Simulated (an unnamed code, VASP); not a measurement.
One calculation of Si3N, two programs

File INCAR:

```
SYSTEM = Si3N
PREC = Accurate
ENCUT = 1000
EDIFF = 1E-6
ISMEAR = 0
SIGMA = 0.05
LREAL = .False.
LASPH = .True.
NELM = 120
ALGO = Normal
ISIF = 2
LWAVE = .False.
LCHARG = .True.
LDIPOL = .True.
IDIPOL = 3
DIPOL = 0.5 0.5 0.361
GGA = PE
IVDW = 12
LELF = .True.
LVHAR = .True.
LVACPOTAV = .True.
NBANDS = 27
GGA_COMPAT = .False.
NELMDL = -8
```

Contents of KPOINTS:

```
regular mesh
0
Gamma
  9 9 1
  0 0 0
```

File POSCAR:

```
Si3N
1.0
    3.8155170197      0.0000000000      0.0000000000
   -1.9077585099      3.3043346676      0.0000000000
    0.0000000000      0.0000000000     25.7913833664
Si N
6 2
Direct
    0.6666666667      0.3333333333      0.1550905565
    0.3333333333      0.6666666667      0.1859793801
    0.3333333333      0.6666666667      0.2774751471
    0.6666666667      0.3333333333      0.3070263804
    0.6666666667      0.3333333333      0.3997350368
    0.3333333333      0.6666666667      0.4261649408
    0.6666666667      1.3333333333      0.5463601221
    0.6666666667      1.3333333333      0.5890100252
```

Input for the unnamed code:

```yaml
crystal:
  lattice:
    - [3.8155170197, 0.0, 0.0]
    - [-1.9077585099, 3.3043346676, 0.0]
    - [0.0, 0.0, 25.7913833664]
  atoms:
    - { symbol: Si, position: [0.6666666667, 0.3333333333, 0.1550905565] }
    - { symbol: Si, position: [0.3333333333, 0.6666666667, 0.1859793801] }
    - { symbol: Si, position: [0.3333333333, 0.6666666667, 0.2774751471] }
    - { symbol: Si, position: [0.6666666667, 0.3333333333, 0.3070263804] }
    - { symbol: Si, position: [0.6666666667, 0.3333333333, 0.3997350368] }
    - { symbol: Si, position: [0.3333333333, 0.6666666667, 0.4261649408] }
    - { symbol: "N", position: [0.6666666667, 1.3333333333, 0.5463601221] }
    - { symbol: "N", position: [0.6666666667, 1.3333333333, 0.5890100252] }
basis:
  ecutwfc: 420
kpoints:
  mp_grid: { grid: [9, 9, 1] }
hamiltonian:
  xc: pbe
  pseudopotentials: { kind: paw, paw: { folder: soft_1 } }
  dispersion: d3bj
scf:
  occupations: { method: gaussian, width: 0.05 }
output:
  forces: true
  eigenvalues: true
efield:
  axis: 3
  dipole_correction: true
  ramp_width: 0.04
```

Alike in both runs: task single point; functional PBE; dispersion D3(BJ); k mesh 9 × 9 × 1; occupations gaussian, width 0.05 eV; no spin polarisation.

```csv
,VASP,unnamed code
version,VASP 6.6.1,unnamed code
potentials or method,"VASP PAW PBE potentials, release 64 (Si, N_h)","scalar-relativistic, plane waves, PAW"
plane-wave cutoff (eV),1000,420
valence electrons in the cell,34,34
```

|  | VASP | unnamed code | unnamed code less VASP |
| --- | --- | --- | --- |
| gap on the k mesh at the Fermi level (eV) | none | none | - |
| rms of the force components (eV/Å) | 0.215 | 0.200 | -0.0151 |
| work function, face that differs most (eV) | 4.77 | 4.77 | -0.002 |

Atom by atom the forces differ by 0.023 eV/Å (rms over components). A gap of «none» marks a metal or a gap that the smearing closes.

Run times:

|  | unnamed code | VASP |
| --- | --- | --- |
| wall time | 11 s | not given |
| run on | 1 thread | 1 core |
| processor | Arm Neoverse V2 | Intel Xeon Platinum 8375C (Ice Lake) |
| launch command | `dft run input.yaml --threads 1 --pin off --max-ram 3072MiB --backend cpu --events-out ev --progress --plain --runs-dir out` | `mpirun -np 1 vasp_std > vasp.out` |

Each run was timed once on a shared host, so it is rough. A time includes anything else that the run computed. The unnamed code was a development build. These times show the scale of the cost.
